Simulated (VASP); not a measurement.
Write the native input for VASP 6.6.1 that does the following.

```yaml
Task: single point
Functional: PBE
Potentials_or_basis: VASP PAW PBE potentials, release 64 (Tm_3, I), 4f in core
Cutoff: 500 eV
k_mesh: 8 × 8 × 4
Occupations: gaussian, width 0.1 eV
Spin: no spin polarisation
Dipole_correction: no
Mended: yes
Further_INCAR_settings: ALGO = Normal; EDIFF = 1e-06; NBANDS = 28
```

The structure of Tm2I3 lies in POSCAR:

```
Tm2I3
1.0
    4.5160660999      0.0000000000      0.0000000000
    0.0000000000      4.5160660999      0.0000000000
    0.0000000000      0.0000000000     14.0269837390
Tm I
2 3
Direct
    0.0000000000      0.0000000000      0.0000000000
    0.5000000000      0.5000000000      0.0000000000
    0.5000000000      0.5000000000      0.8011194324
    0.5000000000      0.5000000000      0.1988805676
    0.5000000000      0.5000000000      0.5000000000
```

The cell was built from a structure type or drawn by symmetry, and may not be a known phase.

The input as run:

INCAR

```
PREC = Accurate ; ENCUT = 500
EDIFF = 1E-6 ; ISMEAR = 0
SIGMA = 0.1 ; LREAL = F
LASPH = T ; NELM = 200
ALGO = Normal ; ISIF = 2
LWAVE = F ; LCHARG = T
GGA = PE ; LELF = T
LVHAR = T ; NBANDS = 28
GGA_COMPAT = F ; LMAXMIX = 6
```

KPOINTS

```
Automatic mesh
0
Gamma
  8 8 4
```

Potentials or basis: VASP PAW PBE potentials, release 64 (Tm_3, I), 4f in core.

Run with:

```sh
$ cat potpaw_PBE.64/Tm_3/POTCAR potpaw_PBE.64/I/POTCAR > POTCAR
$ mpirun -np 1 vasp_std > vasp.out
```

It gave:

* Pressure: 0.1 GPa
* Largest force: 0.046 eV/Å
* Band gap on the k mesh: zero (an odd number of electrons rules out a gap without spin polarisation)

Caveat: spin-orbit coupling is left out, which moves the levels of the heavy elements; this functional lacks dispersion, which binds the layers, so the pressure and a relaxed spacing across them are unreliable; the 4f electrons are frozen in the core, so they carry no moment and show no levels; an odd number of electrons without spin polarisation forces a metal; a magnetic or distorted state may lie lower; the run has no spin polarisation.

Run time: 4.9 min on 1 thread of Intel(R) Xeon(R) 6975P-C (Granite Rapids), with other jobs on the host, peak memory 0.55 GiB.
